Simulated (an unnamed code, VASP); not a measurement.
**One calculation of CdF2, two programs**

```
Cd F
1.0
     0.04041    2.69418    2.69418
     2.69418    0.04041    2.69418
     2.73459    2.73459    0.00000
Cd F
1 2
Direct
  0.00000 0.00000 0.00000
  0.24832 0.24832 0.25168
  0.75168 0.75168 0.74832
```

Change from the starting cell: shear_xy strain +3.0%.

Alike in both runs: task single point; functional PBE; k mesh 8 × 8 × 8; occupations fermi-dirac, width 0.02 eV; no spin polarisation.

```csv
,VASP,unnamed code
version,VASP 6.6.1,unnamed code
potentials or method,"VASP PAW PBE potentials, release 64 (Cd, F)","plane waves, PAW"
plane-wave cutoff (eV),520,420
valence electrons in the cell,26,34
```

VASP gave:

- gap on the k mesh at the Fermi level (eV): 3.07
- pressure (GPa): 6.3
- traceless stress, the component that is largest in VASP (GPa): -0.77
- rms of the force components (eV/Å): 0.009

Problem. What did the unnamed code give for the same quantities?

Solution. gap on the k mesh at the Fermi level (eV): 3.10; pressure (GPa): 5.5; traceless stress, the component that is largest in VASP (GPa): -0.68; rms of the force components (eV/Å): 0.004.

Atom by atom the forces differ by 0.005 eV/Å (rms over components). VASP's potentials hold 26 valence electrons a cell and the unnamed code's 34, so a difference there can come from the potentials and not from the codes.

Cost of the runs:

- unnamed code: 2.6 s of wall time on 2 threads of an Arm Neoverse V1, started by `dft run input.yaml --threads 2 --pin off --max-ram 2211MiB --backend cpu --events-out ev --progress --plain --runs-dir out`.

Each time is that of a single run on a shared host, so it is rough. A time includes anything else that the run computed. The unnamed code was a development build.
